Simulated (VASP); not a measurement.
# Ta3N4 (Pm-3m) in VASP: relaxation of cell and atoms with PBE

Aim: the relaxation of cell and atoms of Ta3N4 with PBE.

All numbers are computed with VASP 6.6.1; they aren't measurements. Logs are shortened: lines on timing, memory, paths and dates and some standing lists are left out, and cuts for length are marked.

**1. The cell of the first run**

The structure is cubic, space group Pm-3m (No. 221). Conventional cell: a = 4.400 Å, b = 4.400 Å, c = 4.400 Å, α = 90.00°, β = 90.00°, γ = 90.00°. Within 2.9 Å of Ta (site symmetry 4/mmm) lie 6 N at 2.20 Å. Within 2.9 Å of N (site symmetry m-3m) lie 6 Ta at 2.20 Å. Within 2.9 Å of N (site symmetry 4/mmm) lie 4 Ta at 2.20 Å.

**2. Relaxation of cell and atoms, PBE**

Contents of INCAR:

```
ALGO     = Normal         # electronic algorithm
EDIFF    = 1E-7           # SCF threshold, eV
EDIFFG   = -0.01          # ionic threshold
ENCUT    = 600            # plane-wave cutoff, eV
GGA      = PE             # functional
GGA_COMPAT= F            
IBRION   = 2              # ionic algorithm
ISIF     = 3              # what is computed and relaxed
ISMEAR   = 0              # smearing method
LASPH    = T              # aspherical terms in the spheres
LCHARG   = F              # write CHGCAR
LREAL    = F              # projectors in reciprocal space
LWAVE    = F              # write WAVECAR
NELM     = 120            # most SCF steps
NELMIN   = 4            
NSW      = 80             # ionic steps
PREC     = Accurate       # precision mode
SIGMA    = 0.1            # smearing width, eV
```

Contents of KPOINTS:

```
k-points
0
Gamma
  10 10 10
```

Contents of POSCAR:

```
Ta3N4
1.0
    4.4000000000      0.0000000000      0.0000000000
    0.0000000000      4.4000000000      0.0000000000
    0.0000000000      0.0000000000      4.4000000000
Ta N
3 4
Direct
    0.0000000000      0.5000000000      0.5000000000
    0.5000000000      0.0000000000      0.5000000000
    0.5000000000      0.5000000000      0.0000000000
    0.5000000000      0.5000000000      0.5000000000
    0.5000000000      0.0000000000      0.0000000000
    0.0000000000      0.5000000000      0.0000000000
    0.0000000000      0.0000000000      0.5000000000
```

Potentials or basis: VASP PAW PBE potentials, release 64 (Ta_pv, N).

Started as:

```bash
$ cat potpaw_PBE.64/Ta_pv/POTCAR potpaw_PBE.64/N/POTCAR > POTCAR
$ mpirun -np 1 vasp_std > vasp.out
```

OUTCAR:

```text
EDIFF = 1E-7
   EDIFFG = -0.01
   ENCUT = 600
   GGA = PE
   IBRION = 2
   ISIF = 3
   ISMEAR = 0
   LASPH = T
   LREAL = F
   NELM = 120
   NELMIN = 4
   NSW = 80
   PREC = Accurate

 ion  position               nearest neighbor table
   1  0.000  0.500  0.500-   4 2.20   6 2.20   7 2.20   6 2.20   7 2.20   4 2.20   3 3.11   2 3.11
                             2 3.11   2 3.11   3 3.11   3 3.11   3 3.11   2 3.11
   2  0.500  0.000  0.500-   4 2.20   5 2.20   7 2.20   5 2.20   4 2.20   7 2.20   3 3.11   1 3.11
                             3 3.11   1 3.11   3 3.11   1 3.11   3 3.11   1 3.11
   3  0.500  0.500  0.000-   4 2.20   5 2.20   6 2.20   4 2.20   5 2.20   6 2.20   2 3.11   2 3.11
                             2 3.11   1 3.11   2 3.11   1 3.11   1 3.11   1 3.11
   4  0.500  0.500  0.500-   1 2.20   2 2.20   3 2.20   3 2.20   2 2.20   1 2.20
   5  0.500  0.000  0.000-   2 2.20   3 2.20   2 2.20   3 2.20
   6  0.000  0.500  0.000-   1 2.20   3 2.20   1 2.20   3 2.20
   7  0.000  0.000  0.500-   1 2.20   2 2.20   1 2.20   2 2.20

  LATTYP: Found a simple cubic cell.
 ALAT       =     4.4000000000

  Lattice vectors:

 A1 = (   4.4000000000,   0.0000000000,   0.0000000000)
 A2 = (   0.0000000000,   4.4000000000,   0.0000000000)
 A3 = (   0.0000000000,   0.0000000000,   4.4000000000)

Analysis of symmetry for initial positions (statically):
=====================================================================
 Subroutine PRICEL returns:
 Original cell was already a primitive cell.

 Routine SETGRP: Setting up the symmetry group for a
 simple cubic supercell.

 Subroutine GETGRP returns: Found 48 space group operations
 (whereof 48 operations were pure point group operations)
 out of a pool of 48 trial point group operations.

The static configuration has the point symmetry O_h .

Analysis of symmetry for dynamics (positions and initial velocities):
=====================================================================
 Subroutine PRICEL returns:
 Original cell was already a primitive cell.

 Routine SETGRP: Setting up the symmetry group for a
 simple cubic supercell.

 Subroutine GETGRP returns: Found 48 space group operations
 (whereof 48 operations were pure point group operations)
 out of a pool of 48 trial point group operations.

The dynamic configuration has the point symmetry O_h .

 Subroutine INISYM returns: Found 48 space group operations
 (whereof 48 operations are pure point group operations),
 and found     1 'primitive' translations

----------------------------------------------------------------------------------------

                                     Primitive cell

  volume of cell :      85.1840

  direct lattice vectors                    reciprocal lattice vectors
     4.400000000  0.000000000  0.000000000     0.227272727  0.000000000  0.000000000
     0.000000000  4.400000000  0.000000000     0.000000000  0.227272727  0.000000000
     0.000000000  0.000000000  4.400000000     0.000000000  0.000000000  0.227272727

  length of vectors
     4.400000000  4.400000000  4.400000000     0.227272727  0.227272727  0.227272727

  position of ions in fractional coordinates (direct lattice)
     0.000000000  0.500000000  0.500000000
     0.500000000  0.000000000  0.500000000
     0.500000000  0.500000000  0.000000000
     0.500000000  0.500000000  0.500000000
     0.500000000  0.000000000  0.000000000
     0.000000000  0.500000000  0.000000000
     0.000000000  0.000000000  0.500000000

  ion indices of the primitive-cell ions
   primitive index   ion index
                 1           1
                 2           2
                 3           3
                 4           4
                 5           5
                 6           6
                 7           7

----------------------------------------------------------------------------------------

 KPOINTS: k-points

Automatic generation of k-mesh.
 Grid dimensions read from file:
 generate k-points for:   10   10   10

 Generating k-lattice:

  Cartesian coordinates                     Fractional coordinates (reciprocal lattice)
     0.022727273  0.000000000  0.000000000     0.100000000  0.000000000  0.000000000
     0.000000000  0.022727273  0.000000000     0.000000000  0.100000000  0.000000000
     0.000000000  0.000000000  0.022727273     0.000000000  0.000000000  0.100000000

  Length of vectors
     0.022727273  0.022727273  0.022727273

  Shift w.r.t. Gamma in fractional coordinates (k-lattice)
     0.000000000  0.000000000  0.000000000

 Subroutine IBZKPT returns following result:
 ===========================================

 Found     56 irreducible k-points:

 Following reciprocal coordinates:
            Coordinates               Weight
  0.000000  0.000000  0.000000      1.000000
  0.100000  0.000000  0.000000      6.000000
  0.200000  0.000000  0.000000      6.000000
  0.300000  0.000000  0.000000      6.000000
  0.400000  0.000000  0.000000      6.000000
  0.500000  0.000000  0.000000      3.000000
[... 16 lines left out ...]
  0.200000  0.100000  0.100000     24.000000
  0.300000  0.100000  0.100000     24.000000
 [... further k-points ...]
   k-points           NKPTS =     56   k-points in BZ     NKDIM =     56   number of bands    NBANDS=     31
   number of dos      NEDOS =    301   number of ions     NIONS =      7
   total plane-waves  NPLWV =  46656
   dimension x,y,z NGX =    36 NGY =   36 NGZ =   36
   dimension x,y,z NGXF=    72 NGYF=   72 NGZF=   72
   ions per type =               3   4
   NGX,Y,Z   is equivalent  to a cutoff of  13.60, 13.60, 13.60 a.u.
   NGXF,Y,Z  is equivalent  to a cutoff of  27.20, 27.20, 27.20 a.u.
 SYSTEM =  unknown system
   PREC   = accura    normal or accurate (medium, high low for compatibility)
   ISTART =      0    job   : 0-new  1-cont  2-samecut
   ICHARG =      2    charge: 1-file 2-atom 10-const
   ISPIN  =      1    spin polarized calculation?
   LNONCOLLINEAR =      F non collinear calculations
   LSORBIT =      F    spin-orbit coupling
   LASPH  =      T    aspherical Exc in radial PAW
   ENCUT  =  600.0 eV  44.10 Ry    6.64 a.u.   8.79  8.79  8.79*2*pi/ulx,y,z
   NELM   =    120;   NELMIN=  4; NELMDL= -5     # of ELM steps
   EDIFF  = 0.1E-06   stopping-criterion for ELM
   LREAL  =      F    real-space projection
   EDIFFG = -.1E-01   stopping-criterion for IOM
   NSW    =     80    number of steps for IOM
   IBRION =      2    ionic relax: 0-MD 1-quasi-New 2-CG
   NFREE  =      1    steps in history (QN), initial steepest desc. (CG)
   ISIF   =      3    stress and relaxation
   ISYM   =      2    0-nonsym 1-usesym 2-fastsym
   POTIM  = 0.5000    time-step for ionic-motion
   TEBEG  =    0.0;   TEEND  =   0.0 temperature during run
   PSTRESS=    0.0 pullay stress
   NELECT =      53.0000    total number of electrons
   NUPDOWN=      -1.0000    fix difference up-down
   EMIN   =  10.00;   EMAX   =-10.00  energy-range for DOS
   EFERMI =   0.00;   METHOD = LEGACY
   ISMEAR =     0;   SIGMA  =   0.10  broadening in eV -4-tet -1-fermi 0-gaus
   EFERMI_NEDOS =   21; number of points for ismear=-14 and -15
   IALGO  =     38    algorithm
   IMIX   =      4    mixing-type and parameters
     AMIX     =   0.40;   BMIX     =  1.00
     AMIX_MAG =   1.60;   BMIX_MAG =  1.00
  volume/ion in A,a.u.               =      12.17        82.12
  Fermi-wavevector in a.u.,A,eV,Ry     =   1.397593  2.641068 26.575807  1.953267
  Thomas-Fermi vector in A             =   2.520834
   LORBIT       =      0    0 simple, 1 ext, 2 COOP (PROOUT), +10 PAW based schemes
   GGA     = PE    functional components
   LHFCALC =     F    Hartree Fock is set to
   AEXX    =    0.0000 exact exchange contribution
   IVDW    =     0    specifies the selected vdW correction
   LEPSILON=     F    determine dielectric tensor
   LRPA    =     F    only Hartree local field effects (RPA)
 conjugate gradient relaxation of ions
 non-spin polarized calculation
 Gauss-broadening in eV      SIGMA  =   0.10
  energy-cutoff  :      600.00
  volume of cell :       85.18
 maximum number of plane-waves:      2897
 NGX is ok and might be reduce to    36
   NGX = 17   NGY = 17   NGZ = 17

--------------------------------------- Ionic step        1  -------------------------------------------

 number of electron      53.0000010 magnetization

 Free energy of the ion-electron system (eV)
  ---------------------------------------------------
  ext. energy  EPLUGINS =         0.00000000
  ---------------------------------------------------
  free energy    TOTEN  =       -75.28417623 eV

  energy without entropy =      -75.26700123  energy(sigma->0) =      -75.27558873

------------------------ aborting loop because EDIFF is reached ----------------------------------------

  FORCE on cell =-STRESS in cart. coord.  units (eV):
  Direction    XX          YY          ZZ          XY          YZ          ZX
  --------------------------------------------------------------------------------------
  -------------------------------------------------------------------------------------
  Total      -10.0607254    -10.0607254    -10.0607254     -0.0000000     -0.0000000      0.0000000
  in kB     -189.2264525   -189.2264525   -189.2264525     -0.0000000     -0.0000000      0.0000000
  external PRESSURE =    -189.2264525 kB  Pullay stress =       0.0000000 kB
[... 231 lines left out ...]
  energy  without entropy=      -75.6294311385  energy(sigma->0) =      -75.63770765

--------------------------------------- Ionic step        7  -------------------------------------------

 number of electron      52.9999983 magnetization

 Free energy of the ion-electron system (eV)
  ---------------------------------------------------
  ext. energy  EPLUGINS =         0.00000000
  ---------------------------------------------------
  free energy    TOTEN  =       -75.64613894 eV

  energy without entropy =      -75.62960504  energy(sigma->0) =      -75.63787199

 E-fermi :   7.0925     XC(G=0): -12.4680

 val. band max:        7.0825459132   @ k =   0.5000   0.1000   0.0000
 cond. band min:       7.0984857908   @ k =   0.3000   0.3000   0.3000
 fundamental gap:      0.0159398776
 Fermi energy:         7.0924647801

 k-point     1 :       0.0000    0.0000    0.0000
  band No.  band energies     occupation
      1     -29.2163      2.00000
      2     -29.2163      2.00000
      3     -29.2163      2.00000
      4     -28.6925      2.00000
      5     -28.6925      2.00000
      6     -28.6925      2.00000
[... 805 lines left out ...]
     30       9.1816      0.00000
     31       9.2551      0.00000

 [... further k-points ...]

------------------------ aborting loop because EDIFF is reached ----------------------------------------

  FORCE on cell =-STRESS in cart. coord.  units (eV):
  Direction    XX          YY          ZZ          XY          YZ          ZX
  --------------------------------------------------------------------------------------
  -------------------------------------------------------------------------------------
  Total        0.0037255      0.0037255      0.0037255      0.0000000     -0.0000000      0.0000000
  in kB        0.0751444      0.0751444      0.0751444      0.0000000     -0.0000000      0.0000000
  external PRESSURE =       0.0751444 kB  Pullay stress =       0.0000000 kB
[... 22 lines left out ...]
  FREE ENERGIE OF THE ION-ELECTRON SYSTEM (eV)
  ---------------------------------------------------
  free  energy   TOTEN  =       -75.6461389439 eV

  energy  without entropy=      -75.6296050397  energy(sigma->0) =      -75.63787199

 reached required accuracy - stopping structural energy minimisation
```

It took 13 min on 1 thread of Oxide Virtual Turin-like, shared host; peak memory 0.29 GiB.

Results:

| Quantity | Value |
| --- | --- |
| Free energy | -75.6461 eV |
| Relaxed volume | 11.35 Å³/atom |
| Relaxed cell | a = 4.299 Å, b = 4.299 Å, c = 4.299 Å, α = 90.00°, β = 90.00°, γ = 90.00° |
| Space group after relaxing (to 0.1 Å) | Pm-3m (No. 221) |
| Energy gained by relaxing | 51.7 meV/atom |
| Ionic steps | 7 |
| Pressure after relaxing | 0.0 GPa |
| Band gap on the k mesh | zero (an odd number of electrons rules out a gap without spin polarisation) |

Step by step:
| step | energy change (eV) | largest force (eV/Å) | pressure (GPa) | volume (Å³) |
| --- | --- | --- | --- | --- |
| 1 | 0.0000 | 0.0000 | -18.92 | 85.18 |
| 2 | 1.5090 | 0.0000 | 63.46 | 68.67 |
| 3 | -0.3610 | 0.0000 | -1.09 | 79.71 |
| 4 | -0.3619 | 0.0000 | -0.20 | 79.48 |
| 5 | -0.3619 | 0.0000 | 0.24 | 79.37 |
| 6 | -0.3618 | 0.0000 | -0.44 | 79.54 |
| 7 | -0.3620 | 0.0000 | 0.01 | 79.43 |

Final structure:
```
CELL_PARAMETERS angstrom
4.29865 0.00000 0.00000
0.00000 4.29865 0.00000
0.00000 0.00000 4.29865
ATOMIC_POSITIONS crystal
Ta 0.00000 0.50000 0.50000
Ta 0.50000 0.00000 0.50000
Ta 0.50000 0.50000 0.00000
N 0.50000 0.50000 0.50000
N 0.50000 0.00000 0.00000
N 0.00000 0.50000 0.00000
N 0.00000 0.00000 0.50000
```

Levels at points of the mesh, in eV from the Fermi level:
```tsv
k point	band 24	band 25	band 26	band 27	band 28	band 29
(0.00, 0.00, 0.00)	-2.64	-2.64	-1.44	-1.44	-1.44	0.60
(0.50, 0.00, 0.00)	-2.80	-2.80	-2.59	-0.29	1.06	1.06
(0.50, 0.50, 0.00)	-4.46	-0.87	0.89	1.21	1.55	1.55
(0.50, 0.50, 0.50)	-1.89	-1.89	2.55	2.55	2.55	2.76
```

Caveat: spin-orbit coupling is left out, which moves the levels of the heavy elements; an odd number of electrons without spin polarisation forces a metal; a magnetic or distorted state may lie lower.
